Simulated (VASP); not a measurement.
# Si3Ge (Pm-3n) in VASP: a series of runs

Runs on Si3Ge. Level: PBE. Tasks: relaxation of cell and atoms.

Everything below comes from runs of VASP 6.6.1. Logs are shortened: lines on timing, memory, paths and dates and some standing lists are left out, and cuts for length are marked.

### Step 1. The cell of the first run

Symmetry: Pm-3n, No. 223, cubic system. Conventional cell: a = 5.190 Å, b = 5.190 Å, c = 5.190 Å, α = 90.00°, β = 90.00°, γ = 90.00°. Within 3.4 Å of Si (site symmetry -4m2) lie 10 Si at 2.60 to 3.18 Å and 4 Ge at 2.90 Å. Ge (site symmetry m-3) has 12 Si at 2.90 Å within 3.8 Å.

The cell was generated, and may not be a known phase.

### Step 2. Relaxation of cell and atoms, PBE

Input file INCAR:

```
PREC = Accurate ; ENCUT = 500
EDIFF = 1E-7 ; ISMEAR = 0
SIGMA = 0.2 ; LREAL = F
LASPH = T ; NELM = 120
ALGO = Normal ; ISIF = 3
LWAVE = F ; LCHARG = F
GGA = PE ; IBRION = 2
NSW = 36 ; EDIFFG = -0.08
GGA_COMPAT = F ; NELMIN = 4
```

Input file KPOINTS:

```
regular mesh
0
Gamma
  3 3 3
```

Input file POSCAR:

```
Si3Ge
1.0
    5.1902637900      0.0000000000      0.0000000000
    0.0000000000      5.1902637900      0.0000000000
    0.0000000000      0.0000000000      5.1902637900
Si Ge
6 2
Direct
    0.0000000000      0.2500000000      0.5000000000
    0.0000000000      0.7500000000      0.5000000000
    0.2500000000      0.5000000000      0.0000000000
    0.7500000000      0.5000000000      0.0000000000
    0.5000000000      0.0000000000      0.2500000000
    0.5000000000      0.0000000000      0.7500000000
    0.5000000000      0.5000000000      0.5000000000
    0.0000000000      0.0000000000      0.0000000000
```

Potentials or basis: VASP PAW PBE potentials, release 64 (Si, Ge_d).

Launch:

```console
$ cat potpaw_PBE.64/Si/POTCAR potpaw_PBE.64/Ge_d/POTCAR > POTCAR
$ mpirun -np 1 vasp_std > vasp.out
```

OUTCAR:

```text
PREC = Accurate
   ENCUT = 500
   EDIFF = 1E-7
   ISMEAR = 0
   LREAL = F
   LASPH = T
   NELM = 120
   ISIF = 3
   GGA = PE
   IBRION = 2
   NSW = 36
   EDIFFG = -0.08
   NELMIN = 4

 ion  position               nearest neighbor table
   1  0.000  0.250  0.500-   2 2.60   2 2.60   8 2.90   8 2.90   7 2.90   7 2.90
   2  0.000  0.750  0.500-   1 2.60   1 2.60   8 2.90   8 2.90   7 2.90   7 2.90
   3  0.250  0.500  0.000-   4 2.60   4 2.60   8 2.90   7 2.90   8 2.90   7 2.90
   4  0.750  0.500  0.000-   3 2.60   3 2.60   8 2.90   7 2.90   8 2.90   7 2.90
   5  0.500  0.000  0.250-   6 2.60   6 2.60   8 2.90   7 2.90   7 2.90   8 2.90
   6  0.500  0.000  0.750-   5 2.60   5 2.60   8 2.90   7 2.90   7 2.90   8 2.90
   7  0.500  0.500  0.500-   1 2.90   2 2.90   3 2.90   4 2.90   5 2.90   6 2.90   3 2.90   4 2.90
                             5 2.90   6 2.90   1 2.90   2 2.90
   8  0.000  0.000  0.000-   1 2.90   2 2.90   3 2.90   4 2.90   5 2.90   6 2.90   1 2.90   2 2.90
                             3 2.90   4 2.90   5 2.90   6 2.90

  LATTYP: Found a simple cubic cell.
 ALAT       =     5.1902637900

  Lattice vectors:

 A1 = (   5.1902637900,   0.0000000000,   0.0000000000)
 A2 = (   0.0000000000,   5.1902637900,   0.0000000000)
 A3 = (   0.0000000000,   0.0000000000,   5.1902637900)

Analysis of symmetry for initial positions (statically):
=====================================================================
 Subroutine PRICEL returns:
 Original cell was already a primitive cell.

 Routine SETGRP: Setting up the symmetry group for a
 simple cubic supercell.

 Subroutine GETGRP returns: Found 48 space group operations
 (whereof 24 operations were pure point group operations)
 out of a pool of 48 trial point group operations.

The static configuration has the point symmetry T_h .
 The point group associated with its full space group is O_h .

Analysis of symmetry for dynamics (positions and initial velocities):
=====================================================================
 Subroutine PRICEL returns:
 Original cell was already a primitive cell.

 Routine SETGRP: Setting up the symmetry group for a
 simple cubic supercell.

 Subroutine GETGRP returns: Found 48 space group operations
 (whereof 24 operations were pure point group operations)
 out of a pool of 48 trial point group operations.

The dynamic configuration has the point symmetry T_h .
 The point group associated with its full space group is O_h .

 Subroutine INISYM returns: Found 48 space group operations
 (whereof 24 operations are pure point group operations),
 and found     1 'primitive' translations

----------------------------------------------------------------------------------------

                                     Primitive cell

  volume of cell :     139.8197

  direct lattice vectors                    reciprocal lattice vectors
     5.190263790  0.000000000  0.000000000     0.192668435  0.000000000  0.000000000
     0.000000000  5.190263790  0.000000000     0.000000000  0.192668435  0.000000000
     0.000000000  0.000000000  5.190263790     0.000000000  0.000000000  0.192668435

  length of vectors
     5.190263790  5.190263790  5.190263790     0.192668435  0.192668435  0.192668435

  position of ions in fractional coordinates (direct lattice)
     0.000000000  0.250000000  0.500000000
     0.000000000  0.750000000  0.500000000
     0.250000000  0.500000000  0.000000000
     0.750000000  0.500000000  0.000000000
     0.500000000  0.000000000  0.250000000
     0.500000000  0.000000000  0.750000000
     0.500000000  0.500000000  0.500000000
     0.000000000  0.000000000  0.000000000

  ion indices of the primitive-cell ions
[... 77 lines left out ...]
   IALGO  =     38    algorithm
   IMIX   =      4    mixing-type and parameters
     AMIX     =   0.40;   BMIX     =  1.00
     AMIX_MAG =   1.60;   BMIX_MAG =  1.00
  volume/ion in A,a.u.               =      17.48       117.94
  Fermi-wavevector in a.u.,A,eV,Ry     =   1.177298  2.224771 18.858100  1.386031
  Thomas-Fermi vector in A             =   2.313647
   LORBIT       =      0    0 simple, 1 ext, 2 COOP (PROOUT), +10 PAW based schemes
   GGA     = PE    functional components
   LHFCALC =     F    Hartree Fock is set to
   AEXX    =    0.0000 exact exchange contribution
   IVDW    =     0    specifies the selected vdW correction
   LEPSILON=     F    determine dielectric tensor
   LRPA    =     F    only Hartree local field effects (RPA)
 conjugate gradient relaxation of ions
 non-spin polarized calculation
 Gauss-broadening in eV      SIGMA  =   0.20
  energy-cutoff  :      500.00
  volume of cell :      139.82
 maximum number of plane-waves:      3575
 NGX is ok and might be reduce to    40

--------------------------------------- Ionic step        1  -------------------------------------------

 number of electron      52.0000038 magnetization

 Free energy of the ion-electron system (eV)
  ---------------------------------------------------
  ext. energy  EPLUGINS =         0.00000000
  ---------------------------------------------------
  free energy    TOTEN  =       -36.95017527 eV

  energy without entropy =      -36.83009129  energy(sigma->0) =      -36.89013328

------------------------ aborting loop because EDIFF is reached ----------------------------------------

  FORCE on cell =-STRESS in cart. coord.  units (eV):
  Direction    XX          YY          ZZ          XY          YZ          ZX
  --------------------------------------------------------------------------------------
  -------------------------------------------------------------------------------------
  Total       -3.8436614     -3.8436614     -3.8436614     -0.0000000      0.0000000     -0.0000000
  in kB      -44.0440670    -44.0440670    -44.0440670     -0.0000000      0.0000000     -0.0000000
  external PRESSURE =     -44.0440670 kB  Pullay stress =       0.0000000 kB

 VOLUME and BASIS-vectors are now :
 -----------------------------------------------------------------------------
  energy-cutoff  :      500.00
  volume of cell :      139.82
      direct lattice vectors                 reciprocal lattice vectors
     5.190263790  0.000000000  0.000000000     0.192668435  0.000000000  0.000000000
     0.000000000  5.190263790  0.000000000     0.000000000  0.192668435  0.000000000
     0.000000000  0.000000000  5.190263790     0.000000000  0.000000000  0.192668435

 POSITION                                       TOTAL-FORCE (eV/Angst)
 -----------------------------------------------------------------------------------
      0.00000      1.29757      2.59513         0.000000      0.000000      0.000000
      0.00000      3.89270      2.59513        -0.000000      0.000000     -0.000000
      1.29757      2.59513      0.00000         0.000000     -0.000000      0.000000
      3.89270      2.59513      0.00000        -0.000000     -0.000000     -0.000000
      2.59513      0.00000      1.29757         0.000000     -0.000000     -0.000000
      2.59513      0.00000      3.89270        -0.000000      0.000000      0.000000
      2.59513      2.59513      2.59513        -0.000000      0.000000     -0.000000
      0.00000      0.00000      0.00000        -0.000000      0.000000     -0.000000
 -----------------------------------------------------------------------------------
    total drift:                               -0.000000      0.000000     -0.000000

  FREE ENERGIE OF THE ION-ELECTRON SYSTEM (eV)
  ---------------------------------------------------
  free  energy   TOTEN  =       -36.9501752720 eV

  energy  without entropy=      -36.8300912943  energy(sigma->0) =      -36.89013328

--------------------------------------- Ionic step        2  -------------------------------------------

 number of electron      51.9999984 magnetization

 Free energy of the ion-electron system (eV)
  ---------------------------------------------------
  ext. energy  EPLUGINS =         0.00000000
  ---------------------------------------------------
  free energy    TOTEN  =       -37.09336059 eV

  energy without entropy =      -36.96824435  energy(sigma->0) =      -37.03080247

 E-fermi :   8.1997     XC(G=0): -11.0490

 val. band max:        8.1861117743   @ k =   0.3333   0.0000   0.0000
 cond. band min:       8.2140926738   @ k =   0.3333   0.3333   0.3333
 fundamental gap:      0.0279808995
 Fermi energy:         8.1997040477

 k-point     1 :       0.0000    0.0000    0.0000
  band No.  band energies     occupation
      1     -16.0862      2.00000
      2     -16.0862      2.00000
      3     -16.0831      2.00000
      4     -16.0831      2.00000
      5     -16.0803      2.00000
      6     -16.0803      2.00000
[... 125 lines left out ...]
     30       9.9504      0.00000
     31      11.2305      0.00000

------------------------ aborting loop because EDIFF is reached ----------------------------------------

  FORCE on cell =-STRESS in cart. coord.  units (eV):
  Direction    XX          YY          ZZ          XY          YZ          ZX
  --------------------------------------------------------------------------------------
  -------------------------------------------------------------------------------------
  Total       -0.1244715     -0.1244715     -0.1244715     -0.0000000      0.0000000      0.0000000
  in kB       -1.5302645     -1.5302645     -1.5302645     -0.0000000      0.0000000      0.0000000
  external PRESSURE =      -1.5302645 kB  Pullay stress =       0.0000000 kB

 VOLUME and BASIS-vectors are now :
 -----------------------------------------------------------------------------
  energy-cutoff  :      500.00
  volume of cell :      130.32
      direct lattice vectors                 reciprocal lattice vectors
     5.069960983 -0.000000000 -0.000000000     0.197240177  0.000000000  0.000000000
    -0.000000000  5.069960983 -0.000000000     0.000000000  0.197240177  0.000000000
    -0.000000000  0.000000000  5.069960983     0.000000000  0.000000000  0.197240177

 POSITION                                       TOTAL-FORCE (eV/Angst)
 -----------------------------------------------------------------------------------
     -0.00000      1.26749      2.53498         0.000000      0.000000      0.000000
      5.06996      3.80247      2.53498        -0.000000     -0.000000     -0.000000
      1.26749      2.53498     -0.00000         0.000000      0.000000     -0.000000
      3.80247      2.53498      5.06996        -0.000000     -0.000000      0.000000
      2.53498      5.06996      1.26749         0.000000     -0.000000      0.000000
      2.53498     -0.00000      3.80247         0.000000      0.000000     -0.000000
      2.53498      2.53498      2.53498         0.000000      0.000000      0.000000
      5.06996     -0.00000      5.06996         0.000000      0.000000      0.000000
 -----------------------------------------------------------------------------------
    total drift:                               -0.000000      0.000000     -0.000000

  FREE ENERGIE OF THE ION-ELECTRON SYSTEM (eV)
  ---------------------------------------------------
  free  energy   TOTEN  =       -37.0933605878 eV

  energy  without entropy=      -36.9682443504  energy(sigma->0) =      -37.03080247

 reached required accuracy - stopping structural energy minimisation
```

Run time: 38 s. Hardware: 1 thread of Intel Xeon (Emerald Rapids), shared host; peak memory 0.24 GiB.

Results:

* Free energy: -37.0934 eV
* Relaxed volume: 16.29 Å³/atom
* Relaxed cell: a = 5.070 Å, b = 5.070 Å, c = 5.070 Å, α = 90.00°, β = 90.00°, γ = 90.00°
* Space group after relaxing (to 0.1 Å): Pm-3n (No. 223)
* Energy gained by relaxing: 17.9 meV/atom
* Ionic steps: 2
* Pressure after relaxing: -0.2 GPa
* Band gap on the k mesh: zero (bands 26 and 27 overlap by 0.57 eV)

The path:
| step | energy change (eV) | largest force (eV/Å) | pressure (GPa) | volume (Å³) |
| --- | --- | --- | --- | --- |
| 1 | 0.0000 | 0.0000 | -4.40 | 139.82 |
| 2 | -0.1432 | 0.0000 | -0.15 | 130.32 |

Final structure:
```
CELL_PARAMETERS angstrom
5.06996 0.00000 0.00000
0.00000 5.06996 0.00000
0.00000 0.00000 5.06996
ATOMIC_POSITIONS crystal
Si 0.00000 0.25000 0.50000
Si 0.00000 0.75000 0.50000
Si 0.25000 0.50000 0.00000
Si 0.75000 0.50000 0.00000
Si 0.50000 0.00000 0.25000
Si 0.50000 0.00000 0.75000
Ge 0.50000 0.50000 0.50000
Ge 0.00000 0.00000 0.00000
```

Caveat: the k points lie up to 0.41 Å⁻¹ apart in the final cell, too coarse for converged energies and pressures of a metal; semilocal functionals underestimate gaps, and a narrow one can read as zero.

### Step 3. Relaxation of cell and atoms, PBE

This run uses another cell than the first one, of 14.81 Å³/atom.

Input file INCAR:

```
PREC = Accurate
ENCUT = 500
EDIFF = 1E-7
ISMEAR = 0
SIGMA = 0.2
LREAL = F
LASPH = T
NELM = 120
ALGO = Normal
ISIF = 3
LWAVE = F
LCHARG = F
GGA = PE
IBRION = 2
NSW = 36
EDIFFG = -0.08
GGA_COMPAT = F
NELMIN = 4
```

KPOINTS is that of step 2.

Input file POSCAR:

```
Si3Ge
1.0
    4.9115394200      0.0000000000      0.0000000000
    0.0000000000      4.9115394200      0.0000000000
    0.0000000000      0.0000000000      4.9115394200
Si Ge
6 2
Direct
    0.2500000000      0.0000000000      0.5000000000
    0.7500000000      0.0000000000      0.5000000000
    0.0000000000      0.5000000000      0.2500000000
    0.0000000000      0.5000000000      0.7500000000
    0.5000000000      0.7500000000      0.0000000000
    0.5000000000      0.2500000000      0.0000000000
    0.0000000000      0.0000000000      0.0000000000
    0.5000000000      0.5000000000      0.5000000000
```

Potentials or basis: VASP PAW PBE potentials, release 64 (Si, Ge_d).

Launch:

```console
$ cat potpaw_PBE.64/Si/POTCAR potpaw_PBE.64/Ge_d/POTCAR > POTCAR
$ mpirun -np 1 vasp_std > vasp.out
```

Run time: 29 s. Hardware: 1 thread of Intel Xeon 8481C, shared host; peak memory 0.2 GiB.

It converged, with:

* Free energy: -37.0836 eV
* Relaxed volume: 16.37 Å³/atom
* Relaxed cell: a = 5.078 Å, b = 5.078 Å, c = 5.078 Å, α = 90.00°, β = 90.00°, γ = 90.00°
* Space group after relaxing (to 0.1 Å): Pm-3n (No. 223)
* Energy gained by relaxing: 30.7 meV/atom
* Ionic steps: 2
* Pressure after relaxing: -0.6 GPa
* Band gap on the k mesh: zero (bands 26 and 27 overlap by 0.57 eV)

Step by step:
```
step  energy change (eV)  largest force (eV/Å)  pressure (GPa)  volume (Å³)
   1              0.0000                0.0000            7.59       118.48
   2             -0.2459                0.0000           -0.58       130.93
```

Final structure:
```
CELL_PARAMETERS angstrom
5.07779 0.00000 0.00000
0.00000 5.07779 0.00000
0.00000 0.00000 5.07779
ATOMIC_POSITIONS crystal
Si 0.25000 0.00000 0.50000
Si 0.75000 0.00000 0.50000
Si 0.00000 0.50000 0.25000
Si 0.00000 0.50000 0.75000
Si 0.50000 0.75000 0.00000
Si 0.50000 0.25000 0.00000
Ge 0.00000 0.00000 0.00000
Ge 0.50000 0.50000 0.50000
```

Levels at points of the mesh, in eV from the Fermi level:
| k point | band 24 | band 25 | band 26 | band 27 | band 28 | band 29 |
| --- | --- | --- | --- | --- | --- | --- |
| (0.00, 0.00, 0.00) | -1.89 | -1.89 | -1.89 | -0.58 | -0.58 | -0.58 |

Caveat: the k points lie up to 0.41 Å⁻¹ apart in the final cell, too coarse for converged energies and pressures of a metal; semilocal functionals underestimate gaps, and a narrow one can read as zero.

The gap in the log of VASP goes by the Fermi energy; the results here count the filled bands.